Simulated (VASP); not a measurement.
Write the native input for VASP 6.6.1 that does the following.

- Task: single point
- Functional: PBE
- Potentials or basis: VASP PAW PBE potentials, release 64 (Na_pv, B)
- Cutoff: 520 eV
- k mesh: 6 × 6 × 6
- Occupations: fermi-dirac, width 0.15 eV
- Spin: no spin polarisation
- Dipole correction: no
- Further INCAR settings: ALGO = Normal; EDIFF = 1e-07; NBANDS = 12

The structure of NaB lies in POSCAR:

```
NaB
1.0
   -0.0492317805      2.7699011732      2.6344461645
    2.6530470630     -0.0261834943      2.6114078949
    2.6349369798      2.7287428037     -0.0080734110
Na B
1 1
Direct
    0.9879100000      0.0027100000      0.0092500000
    0.5029100000      0.4706700000      0.5217600000
```

One way to write it, as run:

INCAR

```
PREC     = Accurate       # precision mode
ENCUT    = 520            # plane-wave cutoff, eV
EDIFF    = 1E-7           # SCF threshold, eV
ISMEAR   = -1             # smearing method
SIGMA    = 0.15           # smearing width, eV
LREAL    = F              # projectors in reciprocal space
LASPH    = T              # aspherical terms in the spheres
NELM     = 80             # most SCF steps
ALGO     = Normal         # electronic algorithm
ISIF     = 2              # what is computed and relaxed
LWAVE    = F              # write WAVECAR
LCHARG   = F              # write CHGCAR
GGA      = PE             # functional
NBANDS   = 12             # bands
```

KPOINTS

```
regular mesh
0
Gamma
  6 6 6
```

Potentials or basis: VASP PAW PBE potentials, release 64 (Na_pv, B).

Command:

```sh
$ cat potpaw_PBE.64/Na_pv/POTCAR potpaw_PBE.64/B/POTCAR > POTCAR
$ mpirun -np 1 vasp_std > vasp.out
```

Results of the run:

The pressure is 0.5 GPa. The largest force is 0.224 eV/Å. The band gap on the k mesh is zero (bands 5 and 6 overlap by 2.96 eV).

Wall time 66 s on 1 thread of AMD EPYC 7R13, on a shared host, peak memory 0.15 GiB.
